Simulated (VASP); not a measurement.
A run of VASP 6.6.1:

File INCAR:

```
SYSTEM = Pd
PREC = Accurate
ENCUT = 500
EDIFF = 1E-6
ISMEAR = 0
SIGMA = 0.1
LREAL = .FALSE.
LASPH = .TRUE.
NELM = 120
ALGO = Normal
ISIF = 2
LWAVE = .FALSE.
LCHARG = .TRUE.
GGA = PS
LELF = .TRUE.
LVHAR = .TRUE.
NBANDS = 11
GGA_COMPAT = .FALSE.
```

Contents of KPOINTS:

```
Automatic mesh
0
G
  18 18 18
  0 0 0
```

Contents of POSCAR:

```
Pd
1.0
   -1.6659081341      1.6659081341      1.6659081341
    1.6659081341     -1.6659081341      1.6659081341
    1.6659081341      1.6659081341     -1.6659081341
Pd
1
Direct
    0.0000000000      0.0000000000      0.0000000000
```

Potentials or basis: VASP PAW PBE potentials, release 64 (Pd).

Command:

```console
$ cat potpaw_PBE.64/Pd/POTCAR > POTCAR
$ mpirun -np 1 vasp_std > vasp.out
```

Hardware: 1 thread of Intel(R) Xeon(R) Platinum 8488C (Sapphire Rapids), with other jobs on the host.

Task: How long does it take, and how much memory?

Result: It took 18 s on 1 thread of Intel(R) Xeon(R) Platinum 8488C (Sapphire Rapids), on a shared host, peak memory 0.16 GiB. Counts: scf iterations 10, k points 195.
